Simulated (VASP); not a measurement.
Here is a VASP 6.6.1 calculation.

INCAR

```
ALGO = Normal
EDIFF = 1E-6
ENCUT = 600
GGA_COMPAT = F
ISIF = 2
ISMEAR = 1
LASPH = T
LCHARG = F
LREAL = F
LWAVE = F
NBANDS = 16
NELM = 120
PREC = Accurate
SIGMA = 0.05
```

Contents of KPOINTS:

```
k-points
0
Gamma
  11 11 11
```

POSCAR

```
ZrN
1.0
    0.0000000000      2.3000000000      2.3000000000
    2.3000000000      0.0000000000      2.3000000000
    2.3000000000      2.3000000000      0.0000000000
Zr N
1 1
Direct
    0.5000000000      0.5000000000      0.5000000000
    0.0000000000      0.0000000000      0.0000000000
```

Potentials or basis: VASP PAW LDA potentials, release 64 (Zr_sv, N).

Launch:

```console
$ cat potpaw_LDA.64/Zr_sv/POTCAR potpaw_LDA.64/N/POTCAR > POTCAR
$ mpirun -np 1 vasp_std > vasp.out
```

(1) Estimate the band gap on the k mesh.

(2) What does it give for the pressure?

Results:

(1) zero (an odd number of electrons rules out a gap without spin polarisation).

(2) -12.0 GPa.

Caveat: the cell stands under tension; an odd number of electrons without spin polarisation forces a metal; a magnetic or distorted state may lie lower.

Time and hardware: the LDA single point behind this (2 atoms in its input) took 17 s (wall time) on one MPI rank of Intel Xeon 8259CL. The host was shared, so the time is rough.
